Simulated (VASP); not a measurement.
# MgSnO2 (P4mm) in VASP: a series of runs

The runs below take MgSnO2 through single point, relaxation of cell and atoms, with PBE.

Everything below comes from runs of VASP 6.6.1. Logs are shortened: lines on timing, memory, paths and dates and some standing lists are left out, and cuts for length are marked.

### Step 1. The cell of the first run

It takes space group P4mm (No. 99, tetragonal). The conventional cell has a = 3.895 Å, b = 3.895 Å, c = 4.949 Å, α = 90.00°, β = 90.00°, γ = 90.00°. Within 2.7 Å of Mg (site symmetry 4mm) lie 4 O at 2.01 Å. Within 2.9 Å of Sn (site symmetry 4mm) lie 4 O at 2.23 Å. O (site symmetry 2mm) has 2 Mg at 2.01 Å and 2 Sn at 2.23 Å and 4 O at 2.75 Å within 2.8 Å.

### Step 2. Single point, PBE

Contents of INCAR:

```
SYSTEM = MgSnO2
PREC = Accurate
ENCUT = 520
EDIFF = 1E-7
ISMEAR = 0
SIGMA = 0.15
LREAL = .False.
LASPH = .True.
NELM = 80
ALGO = Normal
ISIF = 2
LWAVE = .False.
LCHARG = .False.
GGA = PE
NBANDS = 22
```

Contents of KPOINTS:

```
regular mesh
0
Gamma
  4 4 3
  0 0 0
```

Contents of POSCAR:

```
MgSnO2
1.0
    3.8949716113      0.0000000000      0.0000000000
    0.0000000000      3.8949716113      0.0000000000
    0.0000000000      0.0000000000      4.9490478903
Mg Sn O
1 1 2
Direct
    0.5000000000      0.5000000000      0.8910556004
    0.0000000000      0.0000000000      0.2094915118
    0.0000000000      0.5000000000     -0.0102735561
    0.5000000000      0.0000000000     -0.0102735561
```

Potentials or basis: VASP PAW PBE potentials, release 64 (Mg, Sn_d, O).

Command:

```bash
cat potpaw_PBE.64/Mg/POTCAR potpaw_PBE.64/Sn_d/POTCAR potpaw_PBE.64/O/POTCAR > POTCAR
mpirun -np 1 vasp_std > vasp.out
```

OUTCAR:

```text
SYSTEM = MgSnO2
   PREC = Accurate
   ENCUT = 520
   EDIFF = 1E-7
   ISMEAR = 0
   LREAL = .False.
   LASPH = .True.
   NELM = 80
   ISIF = 2
   GGA = PE

 ion  position               nearest neighbor table
   1  0.500  0.500  0.891-   3 2.01   4 2.01   4 2.01   3 2.01   2 3.17   2 3.17   2 3.17   2 3.17

   2  0.000  0.000  0.209-   3 2.23   4 2.23   3 2.23   4 2.23   1 3.17   1 3.17   1 3.17   1 3.17

   3  0.000  0.500  0.990-   1 2.01   1 2.01   2 2.23   2 2.23
   4  0.500  0.000  0.990-   1 2.01   1 2.01   2 2.23   2 2.23

  LATTYP: Found a simple tetragonal cell.
 ALAT       =     3.8949716113
 C/A-ratio  =     1.2706248939

  Lattice vectors:

 A1 = (   3.8949716113,   0.0000000000,   0.0000000000)
 A2 = (   0.0000000000,   3.8949716113,   0.0000000000)
 A3 = (   0.0000000000,   0.0000000000,   4.9490478903)

Analysis of symmetry for initial positions (statically):
=====================================================================
 Subroutine PRICEL returns:
 Original cell was already a primitive cell.

 Routine SETGRP: Setting up the symmetry group for a
 simple tetragonal supercell.

 Subroutine GETGRP returns: Found  8 space group operations
 (whereof  8 operations were pure point group operations)
 out of a pool of 16 trial point group operations.

The static configuration has the point symmetry C_4v.

Analysis of symmetry for dynamics (positions and initial velocities):
=====================================================================
 Subroutine PRICEL returns:
 Original cell was already a primitive cell.

 Routine SETGRP: Setting up the symmetry group for a
 simple tetragonal supercell.

 Subroutine GETGRP returns: Found  8 space group operations
 (whereof  8 operations were pure point group operations)
 out of a pool of 16 trial point group operations.

The dynamic configuration has the point symmetry C_4v.

 Subroutine INISYM returns: Found  8 space group operations
 (whereof  8 operations are pure point group operations),
 and found     1 'primitive' translations

----------------------------------------------------------------------------------------

                                     Primitive cell

  volume of cell :      75.0810

  direct lattice vectors                    reciprocal lattice vectors
     3.894971611  0.000000000  0.000000000     0.256741281  0.000000000  0.000000000
     0.000000000  3.894971611  0.000000000     0.000000000  0.256741281  0.000000000
     0.000000000  0.000000000  4.949047890     0.000000000  0.000000000  0.202059067

  length of vectors
     3.894971611  3.894971611  4.949047890     0.256741281  0.256741281  0.202059067

  position of ions in fractional coordinates (direct lattice)
     0.500000000  0.500000000  0.891055600
     0.000000000  0.000000000  0.209491512
     0.000000000  0.500000000  0.989726444
     0.500000000  0.000000000  0.989726444

  ion indices of the primitive-cell ions
   primitive index   ion index
                 1           1
                 2           2
                 3           3
                 4           4

----------------------------------------------------------------------------------------

 KPOINTS: regular mesh

Automatic generation of k-mesh.
 Grid dimensions read from file:
 generate k-points for:    4    4    3

 Generating k-lattice:

  Cartesian coordinates                     Fractional coordinates (reciprocal lattice)
     0.064185320  0.000000000  0.000000000     0.250000000  0.000000000  0.000000000
     0.000000000  0.064185320  0.000000000     0.000000000  0.250000000  0.000000000
     0.000000000  0.000000000  0.067353022     0.000000000  0.000000000  0.333333333

  Length of vectors
     0.064185320  0.064185320  0.067353022

  Shift w.r.t. Gamma in fractional coordinates (k-lattice)
     0.000000000  0.000000000  0.000000000

 Subroutine IBZKPT returns following result:
 ===========================================

 Found     12 irreducible k-points:

 Following reciprocal coordinates:
            Coordinates               Weight
  0.000000  0.000000  0.000000      1.000000
  0.250000  0.000000  0.000000      4.000000
  0.500000  0.000000  0.000000      2.000000
  0.250000  0.250000  0.000000      4.000000
  0.500000  0.250000  0.000000      4.000000
  0.500000  0.500000  0.000000      1.000000
  0.000000  0.000000  0.333333      2.000000
  0.250000  0.000000  0.333333      8.000000
  0.500000  0.000000  0.333333      4.000000
  0.250000  0.250000  0.333333      8.000000
  0.500000  0.250000  0.333333      8.000000
  0.500000  0.500000  0.333333      2.000000
   k-points           NKPTS =     12   k-points in BZ     NKDIM =     12   number of bands    NBANDS=     22
   number of dos      NEDOS =    301   number of ions     NIONS =      4
   total plane-waves  NPLWV =  36000
   dimension x,y,z NGX =    30 NGY =   30 NGZ =   40
   dimension x,y,z NGXF=    60 NGYF=   60 NGZF=   80
   ions per type =               1   1   2
   NGX,Y,Z   is equivalent  to a cutoff of  12.80, 12.80, 13.44 a.u.
   NGXF,Y,Z  is equivalent  to a cutoff of  25.61, 25.61, 26.87 a.u.
 SYSTEM =  MgSnO2
   PREC   = accura    normal or accurate (medium, high low for compatibility)
   ISTART =      0    job   : 0-new  1-cont  2-samecut
   ICHARG =      2    charge: 1-file 2-atom 10-const
   ISPIN  =      1    spin polarized calculation?
   LNONCOLLINEAR =      F non collinear calculations
   LSORBIT =      F    spin-orbit coupling
   LASPH  =      T    aspherical Exc in radial PAW
   ENCUT  =  520.0 eV  38.22 Ry    6.18 a.u.   7.24  7.24  9.20*2*pi/ulx,y,z
   NELM   =     80;   NELMIN=  2; NELMDL= -5     # of ELM steps
   EDIFF  = 0.1E-06   stopping-criterion for ELM
   LREAL  =      F    real-space projection
   EDIFFG = 0.1E-05   stopping-criterion for IOM
   NSW    =      0    number of steps for IOM
   IBRION =     -1    ionic relax: 0-MD 1-quasi-New 2-CG
   NFREE  =      0    steps in history (QN), initial steepest desc. (CG)
   ISIF   =      2    stress and relaxation
   ISYM   =      2    0-nonsym 1-usesym 2-fastsym
   POTIM  = 0.5000    time-step for ionic-motion
   TEBEG  =    0.0;   TEEND  =   0.0 temperature during run
   PSTRESS=    0.0 pullay stress
   NELECT =      28.0000    total number of electrons
   NUPDOWN=      -1.0000    fix difference up-down
   EMIN   =  10.00;   EMAX   =-10.00  energy-range for DOS
   EFERMI =   0.00;   METHOD = LEGACY
   ISMEAR =     0;   SIGMA  =   0.15  broadening in eV -4-tet -1-fermi 0-gaus
   EFERMI_NEDOS =   21; number of points for ismear=-14 and -15
   IALGO  =     38    algorithm
   IMIX   =      4    mixing-type and parameters
     AMIX     =   0.40;   BMIX     =  1.00
     AMIX_MAG =   1.60;   BMIX_MAG =  1.00
  volume/ion in A,a.u.               =      18.77       126.67
  Fermi-wavevector in a.u.,A,eV,Ry     =   1.178377  2.226809 18.892659  1.388571
  Thomas-Fermi vector in A             =   2.314707
   LORBIT       =      0    0 simple, 1 ext, 2 COOP (PROOUT), +10 PAW based schemes
   GGA     = PE    functional components
   LHFCALC =     F    Hartree Fock is set to
   AEXX    =    0.0000 exact exchange contribution
   IVDW    =     0    specifies the selected vdW correction
   LEPSILON=     F    determine dielectric tensor
   LRPA    =     F    only Hartree local field effects (RPA)
 non-spin polarized calculation
 Gauss-broadening in eV      SIGMA  =   0.15
  energy-cutoff  :      520.00
  volume of cell :       75.08
 maximum number of plane-waves:      2044
 NGX is ok and might be reduce to    30

 number of electron      27.9999995 magnetization

 Free energy of the ion-electron system (eV)
  ---------------------------------------------------
  ext. energy  EPLUGINS =         0.00000000
  ---------------------------------------------------
  free energy    TOTEN  =       -22.33134680 eV

  energy without entropy =      -22.33134680  energy(sigma->0) =      -22.33134680

 E-fermi :   3.4522     XC(G=0):  -8.6588

 val. band max:        2.6901922647   @ k =   0.5000   0.0000   0.3333
 cond. band min:       4.6449480798   @ k =   0.5000   0.0000   0.0000
 fundamental gap:      1.9547558150
 Fermi energy:         3.4521893050

 k-point     1 :       0.0000    0.0000    0.0000
  band No.  band energies     occupation
      1     -17.7338      2.00000
      2     -17.4658      2.00000
      3     -17.4658      2.00000
      4     -17.4608      2.00000
      5     -17.4586      2.00000
      6     -15.4118      2.00000
[... 14 lines left out ...]
     21      13.2832      0.00000
     22      13.2832      0.00000

 k-point     2 :       0.2500    0.0000    0.0000
  band No.  band energies     occupation
      1     -17.6989      2.00000
      2     -17.5403      2.00000
      3     -17.4667      2.00000
      4     -17.4638      2.00000
      5     -17.4329      2.00000
      6     -15.1037      2.00000
[... 14 lines left out ...]
     21      13.7416      0.00000
     22      14.0349      0.00000

 k-point     3 :       0.5000    0.0000    0.0000
  band No.  band energies     occupation
      1     -17.6337      2.00000
      2     -17.6286      2.00000
      3     -17.4728      2.00000
      4     -17.4637      2.00000
      5     -17.4174      2.00000
      6     -14.4509      2.00000
[... 14 lines left out ...]
     21      13.6624      0.00000
     22      13.9060      0.00000
[... 176 lines left out ...]
 k-point    11 :       0.5000    0.2500    0.3333
  band No.  band energies     occupation
      1     -17.6264      2.00000
      2     -17.6173      2.00000
      3     -17.4811      2.00000
      4     -17.4711      2.00000
      5     -17.4133      2.00000
      6     -14.3357      2.00000
[... 14 lines left out ...]
     21      13.1226      0.00000
     22      13.5120      0.00000

 k-point    12 :       0.5000    0.5000    0.3333
  band No.  band energies     occupation
      1     -17.6220      2.00000
      2     -17.6220      2.00000
      3     -17.4896      2.00000
      4     -17.4578      2.00000
      5     -17.4086      2.00000
      6     -14.2212      2.00000
[... 14 lines left out ...]
     21      11.2311      0.00000
     22      13.5630      0.00000

------------------------ aborting loop because EDIFF is reached ----------------------------------------

  FORCE on cell =-STRESS in cart. coord.  units (eV):
  Direction    XX          YY          ZZ          XY          YZ          ZX
  --------------------------------------------------------------------------------------
  -------------------------------------------------------------------------------------
  Total        0.0788024      0.0788024      0.2862425      0.0000000      0.0000000      0.0000000
  in kB        1.6815881      1.6815881      6.1082171      0.0000000      0.0000000      0.0000000
  external PRESSURE =       3.1571311 kB  Pullay stress =       0.0000000 kB

 VOLUME and BASIS-vectors are now :
 -----------------------------------------------------------------------------
  energy-cutoff  :      520.00
  volume of cell :       75.08
      direct lattice vectors                 reciprocal lattice vectors
     3.894971611  0.000000000  0.000000000     0.256741281  0.000000000  0.000000000
     0.000000000  3.894971611  0.000000000     0.000000000  0.256741281  0.000000000
     0.000000000  0.000000000  4.949047890     0.000000000  0.000000000  0.202059067

 POSITION                                       TOTAL-FORCE (eV/Angst)
 -----------------------------------------------------------------------------------
      1.94749      1.94749      4.40988        -0.000000     -0.000000      0.023452
      0.00000      0.00000      1.03678         0.000000      0.000000      0.069529
      0.00000      1.94749      4.89820         0.000000      0.000000     -0.046490
      1.94749      0.00000      4.89820         0.000000      0.000000     -0.046490
 -----------------------------------------------------------------------------------
    total drift:                                0.000000      0.000000      0.000082

  FREE ENERGIE OF THE ION-ELECTRON SYSTEM (eV)
  ---------------------------------------------------
  free  energy   TOTEN  =       -22.3313467998 eV

  energy  without entropy=      -22.3313467998  energy(sigma->0) =      -22.33134680
```

It took 45 s on 1 thread of Intel Xeon 8259CL, shared host; peak memory 0.19 GiB.

Results:

```yaml
Free_energy: -22.3313 eV
Pressure: 0.3 GPa
Largest_force: 0.070 eV/Å
Band_gap_on_the_k_mesh: 1.95 eV (least direct gap 2.39 eV)
```

Forces on the atoms (eV/Å):
```
Mg   0.000  0.000  0.023
Sn   0.000  0.000  0.070
O    0.000  0.000 -0.046
O    0.000  0.000 -0.046
```

Caveat: the k points lie up to 0.42 Å⁻¹ apart; spin-orbit coupling is left out, which moves the levels of the heavy elements. A k mesh can miss the band edges.

### Step 3. Relaxation of cell and atoms, PBE

This run uses another cell than the first one, of 15.06 Å³/atom.

Contents of INCAR:

```
PREC = Accurate ; ENCUT = 600
EDIFF = 1E-6 ; ISMEAR = 0
SIGMA = 0.15 ; LREAL = False
LASPH = True ; NELM = 60
ALGO = Normal ; ISIF = 3
LWAVE = False ; LCHARG = False
GGA = PE ; IBRION = 2
NSW = 36 ; EDIFFG = -0.08
```

Contents of KPOINTS:

```
regular mesh
0
Gamma
  4 4 3
```

Contents of POSCAR:

```
MgSnO2
1.0
    3.7000000000      0.0000000000      0.0000000000
    0.0000000000      3.7000000000      0.0000000000
    0.0000000000      0.0000000000      4.4000000000
Mg Sn O
1 1 2
Direct
    0.5000000000      0.5000000000      0.8000000000
    0.0000000000      0.0000000000      0.2800000000
    0.0000000000      0.5000000000      0.0000000000
    0.5000000000      0.0000000000      0.0000000000
```

Potentials or basis: VASP PAW PBE potentials, release 64 (Mg, Sn_d, O).

Command:

```bash
cat potpaw_PBE.64/Mg/POTCAR potpaw_PBE.64/Sn_d/POTCAR potpaw_PBE.64/O/POTCAR > POTCAR
mpirun -np 1 vasp_std > vasp.out
```

Run time: 5.9 min. Hardware: 1 thread of Intel Xeon 8259CL, shared host; peak memory 0.19 GiB.

It converged, with:

```yaml
Free_energy: -22.3229 eV
Relaxed_volume: 19.65 Å³/atom
Relaxed_cell: a = 3.899 Å, b = 3.899 Å, c = 5.170 Å, α = 90.00°, β = 90.00°, γ = 90.00°
Space_group_after_relaxing_to_0.1_Å: P4mm (No. 99)
Energy_gained_by_relaxing: 179.0 meV/atom
Ionic_steps: 17
Pressure_after_relaxing: 0.0 GPa
Largest_force_after_relaxing: 0.071 eV/Å
Band_gap_on_the_k_mesh: 2.13 eV (least direct gap 2.48 eV)
```

Forces in eV/Å, atoms in the order of the input:
```
Mg   0.000  0.000 -0.008
Sn   0.000  0.000  0.071
O    0.000  0.000 -0.032
O    0.000  0.000 -0.032
```

Stress tensor (GPa, compression positive):
```
 0.05  0.00  0.00
 0.00  0.05  0.00
 0.00  0.00 -0.11
```

Step by step:
```csv
step,energy change (eV),largest force (eV/Å),pressure (GPa),volume (Å³)
1,0.0000,2.7193,1.00,60.24
2,-0.3897,0.9882,4.04,61.00
3,-0.3975,0.8318,4.74,61.13
4,-0.5258,0.8891,-0.97,65.64
5,-0.5322,0.8970,-2.22,66.90
6,-0.6235,0.3283,-0.41,67.36
7,-0.6425,0.2164,0.79,67.66
8,-0.6426,0.2162,0.87,67.69
9,-0.6587,0.1838,0.56,68.91
10,-0.6906,0.1094,-0.10,72.61
11,-0.6955,0.3214,-0.62,80.13
12,-0.7012,0.2124,-0.45,77.49
13,-0.7099,0.2461,0.78,78.15
14,-0.7116,0.2201,0.43,77.98
15,-0.7118,0.2512,-0.94,79.51
16,-0.7143,0.0921,-0.29,78.76
17,-0.7159,0.0714,0.00,78.60
```

Final structure:
```
CELL_PARAMETERS angstrom
3.89907 0.00000 0.00000
0.00000 3.89907 0.00000
0.00000 0.00000 5.17001
ATOMIC_POSITIONS crystal
Mg 0.50000 0.50000 0.89886
Sn 0.00000 0.00000 0.20130
O 0.00000 0.50000 0.98992
O 0.50000 0.00000 0.98992
```

Levels at points of the mesh, in eV from the valence-band top:
```tsv
k point	band 12	band 13	band 14	band 15	band 16	band 17
(0.00, 0.00, 0.00)	-1.60	-1.50	-1.50	3.16	5.19	6.55
(0.50, 0.00, 0.00)	-2.87	-2.65	-0.35	2.13	5.84	6.53
(0.50, 0.50, 0.00)	-1.30	-0.90	-0.32	3.47	3.47	4.96
```

Caveat: the k points lie up to 0.41 Å⁻¹ apart in the final cell; the volume moved by over 15 % at a fixed basis, so the end points are rough; spin-orbit coupling is left out, which moves the levels of the heavy elements; the relaxation stopped at a loose force limit of 0.08 eV/Å, so its end isn't a converged minimum. A k mesh can miss the band edges.

### Step 4. Single point, PBE

This run uses another cell than the first one, of 20.07 Å³/atom.

Contents of INCAR:

```
SYSTEM = MgSnO2
PREC = Accurate
ENCUT = 520
EDIFF = 1E-6
ISMEAR = 0
SIGMA = 0.02
LREAL = .False.
LASPH = .True.
NELM = 60
ALGO = Normal
ISIF = 2
LWAVE = .False.
LCHARG = .False.
GGA = PE
NBANDS = 22
```

Contents of KPOINTS:

```
regular mesh
0
Gamma
  8 8 6
  0 0 0
```

Contents of POSCAR:

```
MgSnO2
1.0
    3.9001190015      0.0000000000      0.0000000000
    0.0000000000      3.9001190015      0.0000000000
    0.0000000000      0.0000000000      5.2764867646
Mg Sn O
1 1 2
Direct
    0.5000000000      0.5000000000      0.9009202067
    0.0000000000      0.0000000000      0.1980195197
    0.0000000000      0.5000000000      0.9905301368
    0.5000000000      0.0000000000      0.9905301368
```

Command:

```bash
cat potpaw_PBE.64/Mg/POTCAR potpaw_PBE.64/Sn_d/POTCAR potpaw_PBE.64/O/POTCAR > POTCAR
mpirun -np 1 vasp_std > vasp.out
```

Run time: 2.3 min. Hardware: 1 thread of Intel Xeon 8259CL, shared host; peak memory 0.25 GiB.

The run converged. Its results:

| Quantity | Value |
| --- | --- |
| Free energy | -22.3406 eV |
| Pressure | 0.0 GPa |
| Largest force | 0.062 eV/Å |
| Band gap on the k mesh | 1.68 eV (least direct gap 2.31 eV) |

Forces on the atoms (eV/Å):
```
Mg   0.000  0.000  0.027
Sn   0.000  0.000  0.062
O    0.000  0.000 -0.044
O    0.000  0.000 -0.044
```

Stress tensor (GPa, compression positive):
```
-0.05  0.00  0.00
 0.00 -0.05  0.00
 0.00  0.00  0.04
```

Levels at points of the mesh, in eV from the valence-band top:
```tsv
k point	band 11	band 12	band 13	band 14	band 15	band 16	band 17	band 18
(0.00, 0.00, 0.00)	-1.87	-1.68	-1.58	-1.58	3.05	4.96	6.45	6.45
(0.50, 0.00, 0.00)	-3.01	-2.95	-2.74	-0.42	2.09	5.70	6.29	7.17
(0.50, 0.50, 0.00)	-2.92	-1.37	-0.98	-0.44	3.43	3.43	4.94	6.39
(0.00, 0.00, 0.50)	-1.71	-1.58	-1.58	-0.64	1.68	5.32	5.98	5.98
(0.50, 0.00, 0.50)	-3.19	-3.01	-2.94	0.00	2.95	4.91	5.28	6.97
(0.50, 0.50, 0.50)	-3.06	-1.37	-0.98	-0.83	3.99	4.40	4.40	7.13
```

Caveat: spin-orbit coupling is left out, which moves the levels of the heavy elements. A k mesh can miss the band edges.

### Step 5. Overview

```csv
task,cell,k mesh,cutoff (eV),smearing,gap on the mesh (eV),pressure (GPa),largest force (eV/Å)
single point,"a = 3.895, b = 3.895, c = 4.949 Å, 4 atoms, atomic positions A",4 × 4 × 3,520,gaussian 0.15 eV,1.95,0.3,0.07
relaxation of cell and atoms,"relaxed from a = 3.700, b = 3.700, c = 4.400 Å, 4 atoms, atomic positions B",4 × 4 × 3,600,gaussian 0.15 eV,2.13,0.0,0.07
single point,"a = 3.900, b = 3.900, c = 5.276 Å, 4 atoms, atomic positions C",8 × 8 × 6,520,gaussian 0.02 eV,1.68,0.0,0.06
```

Alike in all rows: level PBE; potentials or basis VASP PAW PBE potentials, release 64 (Mg, Sn_d, O); no spin polarisation.

Caveats: some runs use coarse meshes; spin-orbit coupling is left out, which moves the levels of the heavy elements; the volume moved by over 15 % at a fixed basis, so the end points are rough (at least some runs); the relaxation stopped at a loose force limit of 0.08 eV/Å, so its end isn't a converged minimum (at least some runs).

Total energies depend on the potentials used, so only differences within one code and one set of settings carry meaning.
